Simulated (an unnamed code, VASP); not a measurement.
One calculation of Ge, two programs

The input INCAR:

```
SYSTEM = Ge
PREC = Accurate
ENCUT = 520
EDIFF = 1E-6
ISMEAR = 1
SIGMA = 0.1
LREAL = .FALSE.
LASPH = .TRUE.
NELM = 100
ALGO = Normal
ISIF = 2
LWAVE = .FALSE.
LCHARG = .FALSE.
NBANDS = 36
```

File KPOINTS:

```
regular mesh
0
G
  6 6 6
  0 0 0
```

POSCAR

```
Ge
1.0
    0.0000000000      2.8857400000      5.1156650000
    2.6304970000      0.0000000000      5.1156650000
    2.6304970000      2.8857400000      0.0000000000
Ge
4
Direct
    0.7818670000      0.7818670000      0.2181330000
    0.2181330000      0.2181330000      0.7818670000
    0.2783969502      0.7313769502      0.2686230498
    0.7264900000      0.2735100000      0.7264900000
```

Input for the unnamed code:

```yaml
crystal:
  lattice:
    - [0.0, 2.88574, 5.115665]
    - [2.630497, 0.0, 5.115665]
    - [2.630497, 2.88574, 0.0]
  atoms:
    - { symbol: Ge, position: [0.781867, 0.781867, 0.218133] }
    - { symbol: Ge, position: [0.218133, 0.218133, 0.781867] }
    - { symbol: Ge, position: [0.27839695018145244, 0.7313769501814524, 0.2686230498185475] }
    - { symbol: Ge, position: [0.72649, 0.27351, 0.72649] }
basis:
  ecutwfc: 462.593566181796
kpoints:
  mp_grid:
    grid: [6, 6, 6]
hamiltonian:
  xc: lda
scf:
  occupations:
    method: cold
    width: 0.1
output:
  forces: true
```

Alike in both runs: task single point; functional LDA; k mesh 6 × 6 × 6; no spin polarisation.

|  | VASP | unnamed code |
| --- | --- | --- |
| version | VASP 6.6.1 | unnamed code |
| potentials or method | VASP PAW LDA potentials, release 64 (Ge_d), cutoff 520 eV | plane waves, PAW |
| occupations | methfessel-paxton of order 1, width 0.1 eV | cold, width 0.1 eV |
| valence electrons in the cell | 56 | 56 |

|  | VASP | unnamed code | unnamed code less VASP |
| --- | --- | --- | --- |
| rms of the force components (eV/Å) | 0.037 | 0.037 | 0.0000 |

LDA's correlation is that of Perdew and Zunger in VASP and of Perdew and Wang (1992) in the unnamed code. Atom by atom the forces differ by 0.004 eV/Å (rms over components).

How long it took:

|  | unnamed code | VASP |
| --- | --- | --- |
| wall time | 8.8 s | not given |
| run on | 1 thread | 1 core |
| processor | Intel Xeon at 2.3 GHz | AMD EPYC 9R14 (Zen 4) |
| launch command | not recorded | `mpirun -np 1 vasp_std > vasp.out` |

Each run was timed once on a shared host, so it is rough. A run may also have computed things that aren't shown. The unnamed code was a development build. These times show the scale of the cost.
